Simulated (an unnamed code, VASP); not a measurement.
## One calculation of Re, two programs

```
Re
1.0
     0.03703    1.97500    1.97500
     1.97500    0.03703    1.97500
     2.01203    2.01203    0.00000
Re
1
Direct
  0.00000 0.00000 0.00000
```

Change from the starting cell: strain +0.0375 x Voigt [0, 0, 0, 0, 0, 1], atoms carried along.

Alike in both runs: task single point; functional PBEsol; k mesh 20 × 20 × 20; occupations gaussian, width 0.15 eV; no spin polarisation.

```csv
,VASP,unnamed code
version,VASP 6.6.1,unnamed code
potentials or method,"VASP PAW PBE potentials, release 64 (Re)","scalar-relativistic, plane waves, PAW"
plane-wave cutoff (eV),520,420
valence electrons in the cell,7,15
```

```tsv
	VASP	unnamed code	unnamed code less VASP
gap on the k mesh at the Fermi level (eV)	none	none	-
pressure (GPa)	-18.5	-18.1	+0.45
traceless stress, the component that is largest in VASP (GPa)	-7.38	-7.45	-0.075
```

VASP's potentials were made for PBE, not for PBEsol. A gap of «none» marks a metal or a gap that the smearing closes. With one functional, cell and mesh, what is left measures potentials, basis and numerics. VASP's potentials hold 7 valence electrons a cell and the unnamed code's 15, so a difference there can come from the potentials and not from the codes.

Neither program's run includes spin-orbit coupling.

Time and hardware:

- unnamed code: 19 s of wall time on 1 thread of an Arm Neoverse V1, started by `dft run input.yaml --threads 1 --pin off --max-ram 2560MiB --backend cpu --events-out ev --progress --plain --runs-dir out`.

Each run was timed once on a host shared with other jobs, which can slow it. A time includes anything else that the run computed. The unnamed code was a development build. These times show the scale of the cost.
